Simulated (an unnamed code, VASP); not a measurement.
SnSe in VASP and in the unnamed code

POSCAR

```
SnSe
1.0
    0.0000000000      2.5934682067      2.5934682067
    2.5934682067      0.0000000000      2.5934682067
    2.5934682067      2.5934682067      0.0000000000
Sn Se
1 1
Direct
    0.0000000000      0.0000000000      0.0000000000
    0.5000000000      0.5000000000      0.5000000000
```

File INCAR.step1:

```
SYSTEM = SnSe
  PREC = Accurate
  ENCUT = 520
  ISMEAR = -1
  SIGMA = 0.1
  LREAL = .FALSE.
  LASPH = .TRUE.
  NELM = 80
  NBANDS = 17
  GGA = PE
  ALGO = Normal
  EDIFF = 1E-4
  LWAVE = .TRUE.
  LCHARG = .FALSE.
```

INCAR.step2

```
SYSTEM = SnSe
  PREC = Accurate
  ENCUT = 520
  EDIFF = 1E-6
  ISMEAR = -1
  SIGMA = 0.1
  LREAL = .FALSE.
  LASPH = .TRUE.
  NELM = 80
  ALGO = Normal
  ISIF = 2
  LWAVE = .FALSE.
  LCHARG = .TRUE.
  METAGGA = R2SCAN
  LMIXTAU = .TRUE.
  LELF = .TRUE.
  LVHAR = .TRUE.
  NBANDS = 17
  ISTART = 1
```

Contents of KPOINTS:

```
regular mesh
0
G
  12 12 12
  0 0 0
```

Input for the unnamed code:

```yaml
crystal:
  lattice:
    - [0.0, 2.5934682067, 2.5934682067]
    - [2.5934682067, 0.0, 2.5934682067]
    - [2.5934682067, 2.5934682067, 0.0]
  atoms:
    - { symbol: Sn, position: [0.0, 0.0, 0.0] }
    - { symbol: Se, position: [0.5, 0.5, 0.5] }
kpoints:
  mp_grid: { grid: [12, 12, 12] }
scf:
  occupations: { method: fermi_dirac, width: 0.1 }
hamiltonian:
  xc: r2scan
  pseudopotentials: { kind: all_electron, datasets: crystal }
output:
  forces: true
  stress: true
  eigenvalues: true
```

Change from the starting cell: volume scaled by 0.64, crystal datasets.

Alike in both runs: task single point; functional r2SCAN; k mesh 12 × 12 × 12; occupations fermi-dirac, width 0.1 eV; no spin polarisation.

```csv
,VASP,unnamed code
version,VASP 6.6.1,unnamed code
potentials or method,"VASP PAW PBE potentials, release 64 (Sn_d, Se), cutoff 520 eV","all-electron PAW with datasets made for the crystal, scalar-relativistic"
```

|  | VASP | unnamed code | unnamed code less VASP |
| --- | --- | --- | --- |
| pressure (GPa) | 61.3 | 60.9 | -0.37 |

VASP's potentials were made for PBE, not for r2SCAN. Both programs put the cell under a high pressure, so it lies far from rest at this level. The unnamed code ran all-electron here, and VASP with PAW potentials.

Noted on VASP's run: the cell as given lies far from equilibrium.

How long it took:

- unnamed code: 20 s of wall time on 1 thread of an Intel Xeon 6975P-C (Granite Rapids), started by `dft run input.yaml --threads 1 --pin off --max-ram 2048MiB --backend cpu --events-out ev --progress --plain --runs-dir out`.

Each run was timed once on a shared host, so it is rough. A run may also have computed things that aren't shown. The unnamed code was a development build.
